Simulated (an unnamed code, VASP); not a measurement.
MnS in VASP and in the unnamed code

The input INCAR:

```
SYSTEM = MnS
PREC = Accurate ; ENCUT = 520
EDIFF = 1E-7 ; ISMEAR = 0
SIGMA = 0.05 ; LREAL = .False.
LASPH = .True. ; NELM = 150
ALGO = Normal ; ISIF = 2
LWAVE = .False. ; LCHARG = .False.
ISPIN = 2 ; MAGMOM = 4.31 -0.87 4.31 -0.87 0.02 0.02 0.02 0.02
LORBIT = 11 ; LMAXMIX = 4
LDAU = .True. ; LDAUTYPE = 2
LDAUL = 2 -1 ; LDAUU = 4 0
LDAUJ = 0 0 ; LDAUPRINT = 1
GGA = PS ; NBANDS = 52
```

KPOINTS

```
Automatic mesh
0
Gamma
  6 6 2
  0 0 0
```

Contents of POSCAR:

```
MnS
1.0
    3.9760016100      0.0000000000      0.0000000000
   -1.9880008000      3.4433184000      0.0000000000
    0.0000000000      0.0000000000     12.8640010000
Mn S
4 4
Direct
    0.3333333333      0.6666666667      0.0000000000
    0.6666666667      0.3333333333      0.2500000000
    0.3333333333      0.6666666667      0.5000000000
    0.6666666667      0.3333333333      0.7500000000
    0.3333333333      0.6666666667      0.1925000000
    0.6666666667      0.3333333333      0.4425000000
    0.3333333333      0.6666666667      0.6925000000
    0.6666666667      0.3333333333      0.9425000000
```

Input for the unnamed code:

```yaml
crystal:
  lattice:
    - [3.97600161, 0.0, 0.0]
    - [-1.9880008, 3.4433184, 0.0]
    - [0.0, 0.0, 12.864001]
  atoms:
    - { symbol: Mn, position: [0.3333333333, 0.6666666667, 0.0], spin: 4.33 }
    - { symbol: Mn, position: [0.6666666667, 0.3333333333, 0.25], spin: -1.73 }
    - { symbol: S, position: [0.3333333333, 0.6666666667, 0.1925] }
    - { symbol: S, position: [0.6666666667, 0.3333333333, 0.4425] }
    - { symbol: Mn, position: [0.3333333333, 0.6666666667, 0.5], spin: 4.33 }
    - { symbol: Mn, position: [0.6666666667, 0.3333333333, 0.75], spin: -1.73 }
    - { symbol: S, position: [0.3333333333, 0.6666666667, 0.6925] }
    - { symbol: S, position: [0.6666666667, 0.3333333333, 0.9425] }
basis:
  ecutwfc: 420
  ecutrho_ratio: 4
kpoints:
  mp_grid: { grid: [6, 6, 2] }
hamiltonian:
  xc: pbesol
  hubbard:
    sites:
      - { site: 0, l: d, u_eff: 4.0 }
      - { site: 1, l: d, u_eff: 4.0 }
      - { site: 4, l: d, u_eff: 4.0 }
      - { site: 5, l: d, u_eff: 4.0 }
scf:
  occupations: { method: gaussian, width: 0.05 }
  lower_state_search: "off"
  max_iter: 150
output:
  forces: true
  stress: true
  eigenvalues: true
  populations: true
  hubbard:
    sites:
      - { site: 0, l: d }
      - { site: 1, l: d }
      - { site: 4, l: d }
      - { site: 5, l: d }
magnetization:
  spin_polarized: true
  spin_locking: { lock_spins: true, n_iters: 12 }
```

Alike in both runs: task single point; functional PBEsol; k mesh 6 × 6 × 2; occupations gaussian, width 0.05 eV; collinear spin; Hubbard terms Mn d U = 4.0 eV.

|  | VASP | unnamed code |
| --- | --- | --- |
| version | VASP 6.6.1 | unnamed code |
| potentials or method | VASP PAW PBE potentials, release 64 (Mn_pv, S) | scalar-relativistic, plane waves, PAW |
| plane-wave cutoff (eV) | 520 | 420 |
| valence electrons in the cell | 76 | 84 |

The unnamed code gave:

```
gap on the k mesh at the Fermi level (eV)                     : 1.02
least direct gap on the mesh (eV)                             : 1.57
pressure (GPa)                                                : -1.1
rms of the force components (eV/Å)                            : 0.177
net moment per atom (μB)                                      : 1.00
size of the moment on the site where the two differ most (μB) : 0.87
```

Problem. Which values does VASP return?

Solution. gap on the k mesh at the Fermi level (eV): 2.15; least direct gap on the mesh (eV): 2.15; pressure (GPa): 1.1; rms of the force components (eV/Å): 0.197; net moment per atom (μB): 0.00; size of the moment on the site where the two differ most (μB): 4.51.

The net moments are unlike, so the other rows may belong to different states. VASP's potentials were made for PBE, not for PBEsol. Site moments also hang on the region over which each program counts them. The programs project onto different local orbitals, so the same U acts differently, and such runs can settle in different states. VASP's potentials hold 76 valence electrons a cell and the unnamed code's 84, so a difference there can come from the potentials and not from the codes. The unnamed code's warnings: stress scf threshold loose.

Time and hardware:

|  | VASP | unnamed code |
| --- | --- | --- |
| wall time | not given | 35 s |
| run on | 1 core | 4 threads |
| processor | Intel Xeon Platinum 8488C (Sapphire Rapids) | Arm Neoverse V1 |
| launch command | `mpirun -np 1 vasp_std > vasp.out` | `dft run input.yaml --threads 4 --pin off --max-ram 6144MiB --backend cpu --events-out ev --progress --plain --runs-dir out` |

Each run was timed once on a host shared with other jobs, which can slow it. A run may also have computed things that aren't shown. The unnamed code was a development build. These times show the scale of the cost.
